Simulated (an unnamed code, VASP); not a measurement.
GaAs in VASP and in the unnamed code

```
Ga As
1.0
     0.00000    2.82914    2.82914
     2.82914    0.00000    2.82914
     2.82914    2.82914    0.00000
Ga As
1 1
Direct
  0.00000 0.00000 0.00000
  0.75000 0.75000 0.75000
```

Alike in both runs: task relaxation of cell and atoms; functional PBEsol; k mesh 12 × 12 × 12; no spin polarisation.

```csv
,VASP,unnamed code
version,VASP 6.6.1,unnamed code
potentials or method,"VASP PAW PBE potentials, release 64 (Ga_d, As)","scalar-relativistic, plane waves, PAW"
plane-wave cutoff (eV),600,420
occupations,"gaussian, width 0.01 eV",fixed
valence electrons in the cell,18,28
```

The unnamed code gave:

- gap on the k mesh at the Fermi level, each at its own relaxed structure (eV): 0.42
- relaxed volume (Å³/atom): 22.65
- relaxed length of the cell vector where the two differ most in proportion (Å): 4.002

Problem. Estimate VASP's values.

Solution. gap on the k mesh at the Fermi level, each at its own relaxed structure (eV): 0.42; relaxed volume (Å³/atom): 22.70; relaxed length of the cell vector where the two differ most in proportion (Å): 4.004.

VASP's potentials were made for PBE, not for PBEsol. VASP's potentials hold 18 valence electrons a cell and the unnamed code's 28, so a difference there can come from the potentials and not from the codes.

How long it took:

- unnamed code: 20 s of wall time on 1 thread of an Arm Neoverse V1, started by `dft run input.yaml --threads 1 --pin off --max-ram 3072MiB --backend cpu --events-out ev --progress --plain --runs-dir out`.

Each time is that of a single run on a shared host, so it is rough. The unnamed code's time covers its whole relaxation, of 3 steps. The unnamed code was a development build.
